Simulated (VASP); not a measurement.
Input of a VASP 6.6.1 run:

INCAR

```
SYSTEM = Cd
PREC = Accurate ; ENCUT = 520
EDIFF = 1E-6 ; ISMEAR = 0
SIGMA = 0.1 ; LREAL = .False.
LASPH = .True. ; NELM = 80
ALGO = Fast ; ISIF = 2
LWAVE = .False. ; LCHARG = .True.
GGA = PE ; LELF = .True.
LVHAR = .True. ; NBANDS = 45
```

KPOINTS

```
Automatic mesh
0
Gamma
  8 6 8
  0 0 0
```

File POSCAR:

```
Cd
1.0
    3.9328678998      3.9328678998      0.0000000000
   -4.0903912425      4.0903912425      0.0000000000
   -1.9664339499     -1.9664339499      4.3852875173
Cd
6
Direct
    0.0000000000      0.0000000000      0.0000000000
    0.1666666667      0.5000000000      0.3333333333
    0.5000000000      0.5000000000      0.0000000000
    0.3333333333      0.0000000000      0.6666666667
    0.6666666667      0.0000000000      0.3333333333
    0.8333333333      0.5000000000      0.6666666667
```

Potentials or basis: VASP PAW PBE potentials, release 64 (Cd).

Command:

```sh
$ cat potpaw_PBE.64/Cd/POTCAR > POTCAR
$ mpirun -np 1 vasp_std > vasp.out
```

(1) Estimate the band gap on the k mesh.

(2) What does it give for the pressure?

Answers

(1) zero (bands 36 and 37 overlap by 2.24 eV).

(2) 0.2 GPa.

Timing: the PBE single point behind this (6 atoms in its input) took 8.9 min of wall time on one MPI rank of Intel Xeon Platinum 8259CL (Skylake/Cascade Lake). The host was shared with other jobs.
